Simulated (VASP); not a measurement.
# Ga2O3 in VASP: further runs

Runs on Ga2O3. Level: PBE. Tasks: relaxation of the atoms, single point.

Program: VASP 6.6.1. These are calculated values, not measurements. Logs are shortened: lines on timing, memory, paths and dates and some standing lists are left out, and cuts for length are marked.

## 1. The cell of the first run

The structure is monoclinic, space group C2/m (No. 12). Conventional cell: a = 12.456 Å, b = 3.083 Å, c = 5.877 Å, α = 90.00°, β = 103.70°, γ = 90.00°. Within 2.6 Å of Ga (site symmetry m) lie 6 O at 1.97 to 2.11 Å. Ga (site symmetry m) has 4 O at 1.86 to 1.90 Å within 2.5 Å. Within 2.5 Å of O (site symmetry m) lie 3 Ga at 1.86 to 1.97 Å. Within 2.5 Å of O (site symmetry m) lie 4 Ga at 1.90 to 2.11 Å. O (site symmetry m) has 3 Ga at 1.86 to 1.97 Å within 2.5 Å.

## 2. Relaxation of the atoms, PBE

Contents of INCAR:

```
PREC     = Accurate       # precision mode
ENCUT    = 520            # plane-wave cutoff, eV
EDIFF    = 1E-7           # SCF threshold, eV
ISMEAR   = 0              # smearing method
SIGMA    = 0.01           # smearing width, eV
LREAL    = F              # projectors in reciprocal space
LASPH    = T              # aspherical terms in the spheres
NELM     = 120            # most SCF steps
ALGO     = Normal         # electronic algorithm
ISIF     = 2              # what is computed and relaxed
LWAVE    = F              # write WAVECAR
LCHARG   = F              # write CHGCAR
GGA      = PE             # functional
IBRION   = 2              # ionic algorithm
NSW      = 100            # ionic steps
EDIFFG   = -0.03          # ionic threshold
GGA_COMPAT= F            
NELMIN   = 4
```

Contents of KPOINTS:

```
Automatic mesh
0
Gamma
  1 1 1
  0.25 0.25 0.25
```

Contents of POSCAR:

```
Ga2O3
1.0
    0.0000000000      9.2496621800      0.0000000000
   -1.3977182400      0.0000000000      5.7085775500
    6.2279771500     -1.5416103600      0.0067278600
Ga O
12 18
Direct
    0.1138363533      0.6858077300      0.6830181200
    0.2194969800      0.3141922700      0.3169818800
    0.3033638267      0.2052623200      0.8201829700
    0.0299695067      0.7947376800      0.1798170300
    0.4471696867      0.6858077300      0.6830181200
    0.5528303133      0.3141922700      0.3169818800
    0.6366971600      0.2052623200      0.8201829700
    0.3633028400      0.7947376800      0.1798170300
    0.7805030200      0.6858077300      0.6830181200
    0.8861636467      0.3141922700      0.3169818800
    0.9700304933      0.2052623200      0.8201829700
    0.6966361733      0.7947376800      0.1798170300
    0.1680000267      0.7433109700      0.0080001600
    0.1653333067      0.2566890300      0.9919998400
    0.2754358967      0.4356700600      0.6526153800
    0.0578974367      0.5643299400      0.3473846200
    0.0544983700      0.1091575800      0.3269902200
    0.2788349633      0.8908424200      0.6730097800
    0.5013333600      0.7433109700      0.0080001600
    0.4986666400      0.2566890300      0.9919998400
    0.6087692300      0.4356700600      0.6526153800
    0.3912307700      0.5643299400      0.3473846200
    0.3878317033      0.1091575800      0.3269902200
    0.6121682967      0.8908424200      0.6730097800
    0.8346666933      0.7433109700      0.0080001600
    0.8319999733      0.2566890300      0.9919998400
    0.9421025633      0.4356700600      0.6526153800
    0.7245641033      0.5643299400      0.3473846200
    0.7211650367      0.1091575800      0.3269902200
    0.9455016300      0.8908424200      0.6730097800
```

Potentials or basis: VASP PAW PBE potentials, release 64 (Ga_d, O).

Run with:

```sh
> cat potpaw_PBE.64/Ga_d/POTCAR potpaw_PBE.64/O/POTCAR > POTCAR
> mpirun -np 1 vasp_std > vasp.out
```

OUTCAR:

```text
PREC = Accurate
   ENCUT = 520
   EDIFF = 1E-7
   ISMEAR = 0
   LREAL = F
   LASPH = T
   NELM = 120
   ISIF = 2
   GGA = PE
   IBRION = 2
   NSW = 100
   EDIFFG = -0.03
   NELMIN = 4

 ion  position               nearest neighbor table
   1  0.114  0.686  0.683-  30 1.97  18 1.97  13 1.97  16 2.04  27 2.11  15 2.11
   2  0.219  0.314  0.317-  23 1.97  17 1.97  14 1.97  15 2.04  16 2.11  22 2.11
   3  0.303  0.205  0.820-  18 1.86  14 1.86  20 1.86  15 1.90
   4  0.030  0.795  0.180-  17 1.86  13 1.86  25 1.86  16 1.90
   5  0.447  0.686  0.683-  24 1.97  18 1.97  19 1.97  22 2.04  21 2.11  15 2.11
   6  0.553  0.314  0.317-  23 1.97  29 1.97  20 1.97  21 2.04  22 2.11  28 2.11
   7  0.637  0.205  0.820-  24 1.86  20 1.86  26 1.86  21 1.90
   8  0.363  0.795  0.180-  23 1.86  19 1.86  13 1.86  22 1.90
   9  0.781  0.686  0.683-  24 1.97  30 1.97  25 1.97  28 2.04  27 2.11  21 2.11
  10  0.886  0.314  0.317-  17 1.97  29 1.97  26 1.97  27 2.04  16 2.11  28 2.11
  11  0.970  0.205  0.820-  30 1.86  26 1.86  14 1.86  27 1.90
  12  0.697  0.795  0.180-  29 1.86  25 1.86  19 1.86  28 1.90
  13  0.168  0.743  0.008-   4 1.86   8 1.86   1 1.97
  14  0.165  0.257  0.992-   3 1.86  11 1.86   2 1.97
  15  0.275  0.436  0.653-   3 1.90   2 2.04   5 2.11   1 2.11
  16  0.058  0.564  0.347-   4 1.90   1 2.04   2 2.11  10 2.11
  17  0.054  0.109  0.327-   4 1.86  10 1.97   2 1.97
  18  0.279  0.891  0.673-   3 1.86   1 1.97   5 1.97
  19  0.501  0.743  0.008-   8 1.86  12 1.86   5 1.97
  20  0.499  0.257  0.992-   7 1.86   3 1.86   6 1.97
  21  0.609  0.436  0.653-   7 1.90   6 2.04   5 2.11   9 2.11
  22  0.391  0.564  0.347-   8 1.90   5 2.04   6 2.11   2 2.11
  23  0.388  0.109  0.327-   8 1.86   2 1.97   6 1.97
  24  0.612  0.891  0.673-   7 1.86   9 1.97   5 1.97
  25  0.835  0.743  0.008-  12 1.86   4 1.86   9 1.97
  26  0.832  0.257  0.992-  11 1.86   7 1.86  10 1.97
  27  0.942  0.436  0.653-  11 1.90  10 2.04   9 2.11   1 2.11
  28  0.725  0.564  0.347-  12 1.90   9 2.04   6 2.11  10 2.11
  29  0.721  0.109  0.327-  12 1.86  10 1.97   6 1.97
  30  0.946  0.891  0.673-  11 1.86   1 1.97   9 1.97

  LATTYP: Found a triclinic cell.
 ALAT       =     5.8771994966
 B/A-ratio  =     1.6412011407
 C/A-ratio  =     2.7541529852
 COS(alpha) =     0.0064926560
 COS(beta)  =     0.5439765005
 COS(gamma) =     0.7621873503

  Lattice vectors:

 A1 = (   1.3977182400,   0.0000000000,  -5.7085775500)
 A2 = (   7.6256953900,  -1.5416103600,  -5.7018496900)
 A3 = (  -9.6605178200,  -6.1664414600, -11.4306108200)

Analysis of symmetry for initial positions (statically):
=====================================================================
 Subroutine PRICEL returns following result:

  LATTYP: Found a base centered monoclinic cell.
 ALAT       =    12.4559615679
 B/A-ratio  =     0.2475297238
 C/A-ratio  =     0.4718382812
 COS(beta)  =    -0.2367710433

  Lattice vectors:

 A1 = (   6.2279771500,  -1.5416103600,   0.0067278600)
 A2 = (   6.2279771500,   1.5416103664,   0.0067278600)
 A3 = (  -1.3977182400,   0.0000000000,   5.7085775500)

   3 primitive cells build up your supercell.

 Routine SETGRP: Setting up the symmetry group for a
 triclinic supercell.

 Subroutine GETGRP returns: Found  2 space group operations
 (whereof  2 operations were pure point group operations)
 out of a pool of  2 trial point group operations.

The static configuration has the point symmetry S_2 .

Analysis of symmetry for dynamics (positions and initial velocities):
=====================================================================
 Subroutine PRICEL returns following result:

  LATTYP: Found a base centered monoclinic cell.
 ALAT       =    12.4559615679
[... 127 lines left out ...]
   EFERMI_NEDOS =   21; number of points for ismear=-14 and -15
   IALGO  =     38    algorithm
   IMIX   =      4    mixing-type and parameters
     AMIX     =   0.40;   BMIX     =  1.00
     AMIX_MAG =   1.60;   BMIX_MAG =  1.00
  volume/ion in A,a.u.               =      10.96        73.99
  Fermi-wavevector in a.u.,A,eV,Ry     =   1.521380  2.874991 31.491989  2.314596
  Thomas-Fermi vector in A             =   2.630103
   LORBIT       =      0    0 simple, 1 ext, 2 COOP (PROOUT), +10 PAW based schemes
   GGA     = PE    functional components
   LHFCALC =     F    Hartree Fock is set to
   AEXX    =    0.0000 exact exchange contribution
   IVDW    =     0    specifies the selected vdW correction
   LEPSILON=     F    determine dielectric tensor
   LRPA    =     F    only Hartree local field effects (RPA)
 conjugate gradient relaxation of ions
 non-spin polarized calculation
 Gauss-broadening in eV      SIGMA  =   0.01
  energy-cutoff  :      520.00
  volume of cell :      328.94
 maximum number of plane-waves:      8866
 NGX is ok and might be reduce to    70

--------------------------------------- Ionic step        1  -------------------------------------------

 number of electron     263.9999961 magnetization

 Free energy of the ion-electron system (eV)
  ---------------------------------------------------
  ext. energy  EPLUGINS =         0.00000000
  ---------------------------------------------------
  free energy    TOTEN  =      -179.17338854 eV

  energy without entropy =     -179.17338854  energy(sigma->0) =     -179.17338854

------------------------ aborting loop because EDIFF is reached ----------------------------------------

  FORCE on cell =-STRESS in cart. coord.  units (eV):
  Direction    XX          YY          ZZ          XY          YZ          ZX
  --------------------------------------------------------------------------------------
  -------------------------------------------------------------------------------------
  Total        1.8623772      1.5481346      1.3233048      0.5650355      0.5154229      0.3350601
  in kB        9.0711552      7.5405611      6.4454735      2.7521412      2.5104907      1.6319907
  external PRESSURE =       7.6857299 kB  Pullay stress =       0.0000000 kB

 VOLUME and BASIS-vectors are now :
 -----------------------------------------------------------------------------
  energy-cutoff  :      520.00
  volume of cell :      328.94
      direct lattice vectors                 reciprocal lattice vectors
     0.000000000  9.249662180  0.000000000     0.026753887  0.108112056  0.006550563
    -1.397718240  0.000000000  5.708577550    -0.000189185  0.000000000  0.175128666
     6.227977150 -1.541610360  0.006727860     0.160523321  0.000000000  0.039303377

 POSITION                                       TOTAL-FORCE (eV/Angst)
 -----------------------------------------------------------------------------------
      3.29526      0.00000      3.91958         0.023820     -0.005669      0.005228
      1.53500      1.54161      1.79572        -0.023820      0.005669     -0.005228
      4.82118      1.54161      1.17727        -0.006654      0.005375      0.018756
      0.00908      0.00000      4.53803         0.006654     -0.005375     -0.018756
      3.29526      3.08322      3.91958         0.023820     -0.005669      0.005228
      1.53500      4.62483      1.79572        -0.023820      0.005669     -0.005228
[... 22 lines left out ...]
      1.88392      6.16644      0.62533         0.026207      0.001714      0.025267
      2.94634      7.70805      5.08997        -0.026207     -0.001714     -0.025267
 -----------------------------------------------------------------------------------
    total drift:                                0.000000     -0.000000      0.000000

  FREE ENERGIE OF THE ION-ELECTRON SYSTEM (eV)
  ---------------------------------------------------
  free  energy   TOTEN  =      -179.1733885369 eV

  energy  without entropy=     -179.1733885369  energy(sigma->0) =     -179.17338854

--------------------------------------- Ionic step        2  -------------------------------------------

 number of electron     263.9999964 magnetization

 Free energy of the ion-electron system (eV)
  ---------------------------------------------------
  ext. energy  EPLUGINS =         0.00000000
  ---------------------------------------------------
  free energy    TOTEN  =      -179.17402764 eV

  energy without entropy =     -179.17402764  energy(sigma->0) =     -179.17402764

 E-fermi :   3.4499     XC(G=0): -11.3742

 val. band max:        3.3494930029   @ k =   0.2500   0.2500   0.2500
 cond. band min:       7.5421762113   @ k =   0.2500   0.2500   0.2500
 fundamental gap:      4.1926832083
 Fermi energy:         3.4499009531

 k-point     1 :       0.2500    0.2500    0.2500
  band No.  band energies     occupation
      1     -14.8652      2.00000
      2     -14.6756      2.00000
      3     -14.5138      2.00000
      4     -14.1944      2.00000
      5     -14.1642      2.00000
      6     -14.1203      2.00000
[... 136 lines left out ...]
    143      10.4424      0.00000
    144      11.1231      0.00000
 [bands above 144 left out]

------------------------ aborting loop because EDIFF is reached ----------------------------------------

  FORCE on cell =-STRESS in cart. coord.  units (eV):
  Direction    XX          YY          ZZ          XY          YZ          ZX
  --------------------------------------------------------------------------------------
  -------------------------------------------------------------------------------------
  Total        1.8994406      1.4993667      1.1203417      0.5687673      0.5076381      0.1811092
  in kB        9.2516813      7.3030253      5.4568930      2.7703175      2.4725734      0.8821356
  external PRESSURE =       7.3371999 kB  Pullay stress =       0.0000000 kB

 VOLUME and BASIS-vectors are now :
 -----------------------------------------------------------------------------
  energy-cutoff  :      520.00
  volume of cell :      328.94
      direct lattice vectors                 reciprocal lattice vectors
     0.000000000  9.249662180  0.000000000     0.026753887  0.108112056  0.006550563
    -1.397718240  0.000000000  5.708577550    -0.000189185  0.000000000  0.175128666
     6.227977150 -1.541610360  0.006727860     0.160523321  0.000000000  0.039303377

 POSITION                                       TOTAL-FORCE (eV/Angst)
 -----------------------------------------------------------------------------------
      3.29640     -0.00027      3.91983         0.002810     -0.003342     -0.004170
      1.53385      1.54188      1.79547        -0.002810      0.003342      0.004170
      4.82086      1.54187      1.17818        -0.008654      0.004400     -0.013929
      0.00940     -0.00026      4.53713         0.008654     -0.004400      0.013929
      3.29640      3.08295      3.91983         0.002810     -0.003342     -0.004170
      1.53385      4.62510      1.79547        -0.002810      0.003342      0.004170
[... 22 lines left out ...]
      1.88518      6.16652      0.62655         0.015252      0.002885     -0.013925
      2.94508      7.70797      5.08875        -0.015252     -0.002885      0.013925
 -----------------------------------------------------------------------------------
    total drift:                               -0.000000      0.000000      0.000000

  FREE ENERGIE OF THE ION-ELECTRON SYSTEM (eV)
  ---------------------------------------------------
  free  energy   TOTEN  =      -179.1740276434 eV

  energy  without entropy=     -179.1740276434  energy(sigma->0) =     -179.17402764

 reached required accuracy - stopping structural energy minimisation
```

Wall time 7.6 min (1 thread of Intel Xeon 8259CL, shared host); peak memory 0.41 GiB.

What came out:

| Quantity | Value |
| --- | --- |
| Free energy | -179.1740 eV |
| Energy gained by relaxing | 0.0 meV/atom |
| Ionic steps | 2 |
| Pressure after relaxing | 0.7 GPa |
| Largest force after relaxing | 0.021 eV/Å |

Forces on the atoms (eV/Å):
```
Ga   0.003 -0.003 -0.004
Ga  -0.003  0.003  0.004
Ga  -0.009  0.004 -0.014
Ga   0.009 -0.004  0.014
Ga   0.003 -0.003 -0.004
Ga  -0.003  0.003  0.004
Ga  -0.009  0.004 -0.014
Ga   0.009 -0.004  0.014
Ga   0.003 -0.003 -0.004
Ga  -0.003  0.003  0.004
Ga  -0.009  0.004 -0.014
Ga   0.009 -0.004  0.014
O    0.008 -0.005  0.004
O   -0.008  0.005 -0.004
O    0.009  0.003  0.019
O   -0.009 -0.003 -0.019
O    0.015  0.003 -0.014
O   -0.015 -0.003  0.014
O    0.008 -0.005  0.004
O   -0.008  0.005 -0.004
O    0.009  0.003  0.019
O   -0.009 -0.003 -0.019
O    0.015  0.003 -0.014
O   -0.015 -0.003  0.014
O    0.008 -0.005  0.004
O   -0.008  0.005 -0.004
O    0.009  0.003  0.019
O   -0.009 -0.003 -0.019
O    0.015  0.003 -0.014
O   -0.015 -0.003  0.014
```

Stress tensor (GPa, compression positive):
```
0.93 0.28 0.09
0.28 0.73 0.25
0.09 0.25 0.55
```

Step by step:
```
step  energy change (eV)  largest force (eV/Å)  pressure (GPa)
   1              0.0000                0.0367            0.77
   2             -0.0006                0.0213            0.73
```

Final structure:
```
CELL_PARAMETERS angstrom
0.00000 9.24966 0.00000
-1.39772 0.00000 5.70858
6.22798 -1.54161 0.00673
ATOMIC_POSITIONS crystal
Ga 0.11384 0.68585 0.68321
Ga 0.21949 0.31415 0.31679
Ga 0.30339 0.20542 0.82017
Ga 0.02994 0.79458 0.17983
Ga 0.44717 0.68585 0.68321
Ga 0.55283 0.31415 0.31679
Ga 0.63672 0.20542 0.82017
Ga 0.36328 0.79458 0.17983
Ga 0.78051 0.68585 0.68321
Ga 0.88616 0.31415 0.31679
Ga 0.97006 0.20542 0.82017
Ga 0.69661 0.79458 0.17983
O 0.16797 0.74325 0.00792
O 0.16537 0.25675 0.99208
O 0.27551 0.43585 0.65288
O 0.05782 0.56415 0.34712
O 0.05455 0.10937 0.32724
O 0.27878 0.89063 0.67276
O 0.50130 0.74325 0.00792
O 0.49870 0.25675 0.99208
O 0.60884 0.43585 0.65288
O 0.39116 0.56415 0.34712
O 0.38788 0.10937 0.32724
O 0.61212 0.89063 0.67276
O 0.83463 0.74325 0.00792
O 0.83203 0.25675 0.99208
O 0.94218 0.43585 0.65288
O 0.72449 0.56415 0.34712
O 0.72122 0.10937 0.32724
O 0.94545 0.89063 0.67276
```

Caveat: the k points lie up to 1.10 Å⁻¹ apart, too coarse for converged energies, forces and pressures.

## 3. Single point, PBE

Contents of INCAR:

```
SYSTEM = Ga2O3
  PREC = Accurate
  ENCUT = 600
  EDIFF = 1E-6
  ISMEAR = 0
  SIGMA = 0.01
  LREAL = .FALSE.
  LASPH = .TRUE.
  NELM = 120
  ALGO = Normal
  ISIF = 2
  LWAVE = .FALSE.
  LCHARG = .FALSE.
  GGA = PE
  NBANDS = 153
  GGA_COMPAT = .FALSE.
```

KPOINTS is that of step 2.

Contents of POSCAR:

```
Ga2O3
1.0
    0.0000000000      9.2496621800      0.0000000000
   -1.3977182400      0.0000000000      5.7085775500
    6.2279771500     -1.5416103600      0.0067278600
Ga O
12 18
Direct
    0.1138291581      0.6857433733      0.6830688055
    0.2195041753      0.3142566267      0.3169311945
    0.3034886814      0.2051950762      0.8200895900
    0.0298446520      0.7948049238      0.1799104100
    0.4471624914      0.6857433733      0.6830688055
    0.5528375086      0.3142566267      0.3169311945
    0.6368220147      0.2051950762      0.8200895900
    0.3631779853      0.7948049238      0.1799104100
    0.7804958247      0.6857433733      0.6830688055
    0.8861708419      0.3142566267      0.3169311945
    0.9701553480      0.2051950762      0.8200895900
    0.6965113186      0.7948049238      0.1799104100
    0.1678719778      0.7433710484      0.0080836164
    0.1654613555      0.2566289516      0.9919163836
    0.2754907459      0.4357690604      0.6527316124
    0.0578425874      0.5642309396      0.3472683876
    0.0545240017      0.1093478874      0.3271023827
    0.2788093317      0.8906521126      0.6728976173
    0.5012053112      0.7433710484      0.0080836164
    0.4987946888      0.2566289516      0.9919163836
    0.6088240792      0.4357690604      0.6527316124
    0.3911759208      0.5642309396      0.3472683876
    0.3878573350      0.1093478874      0.3271023827
    0.6121426650      0.8906521126      0.6728976173
    0.8345386445      0.7433710484      0.0080836164
    0.8321280222      0.2566289516      0.9919163836
    0.9421574126      0.4357690604      0.6527316124
    0.7245092541      0.5642309396      0.3472683876
    0.7211906683      0.1093478874      0.3271023827
    0.9454759983      0.8906521126      0.6728976173
```

Potentials or basis: VASP PAW PBE potentials, release 64 (Ga_d, O).

Run with:

```sh
> cat potpaw_PBE.64/Ga_d/POTCAR potpaw_PBE.64/O/POTCAR > POTCAR
> mpirun -np 1 vasp_std > vasp.out
```

Wall time 3 min (1 thread of Intel Xeon 8481C, shared host); peak memory 0.49 GiB.

It converged, with:

```yaml
Free_energy: -179.2197 eV
Pressure: 0.5 GPa
Largest_force: 0.029 eV/Å
```

Forces on the atoms (eV/Å):
```
Ga   0.025 -0.005  0.003
Ga  -0.025  0.005 -0.003
Ga  -0.006  0.005  0.013
Ga   0.006 -0.005 -0.013
Ga   0.025 -0.005  0.003
Ga  -0.025  0.005 -0.003
Ga  -0.006  0.005  0.013
Ga   0.006 -0.005 -0.013
Ga   0.025 -0.005  0.003
Ga  -0.025  0.005 -0.003
Ga  -0.006  0.005  0.013
Ga   0.006 -0.005 -0.013
O   -0.006  0.000 -0.004
O    0.006  0.000  0.004
O    0.025  0.004  0.016
O   -0.025 -0.004 -0.016
O    0.024  0.001  0.008
O   -0.024 -0.001 -0.008
O   -0.006  0.000 -0.004
O    0.006  0.000  0.004
O    0.025  0.004  0.016
O   -0.025 -0.004 -0.016
O    0.024  0.001  0.008
O   -0.024 -0.001 -0.008
O   -0.006  0.000 -0.004
O    0.006  0.000  0.004
O    0.025  0.004  0.016
O   -0.025 -0.004 -0.016
O    0.024  0.001  0.008
O   -0.024 -0.001 -0.008
```

Stress tensor (GPa, compression positive):
```
0.63 0.27 0.14
0.27 0.48 0.24
0.14 0.24 0.37
```

Levels at points of the mesh, in eV from the Fermi level:
```csv
k point,band 128,band 129,band 130,band 131,band 132,band 133,band 134,band 135,band 136,band 137
"(0.25, 0.25, 0.25)",-0.47,-0.46,-0.33,-0.20,-0.05,4.14,4.88,5.45,5.80,5.88
```

Caveat: the k points lie up to 1.10 Å⁻¹ apart, too coarse for converged energies, forces and pressures.

(Continued in part 2 of 2.)
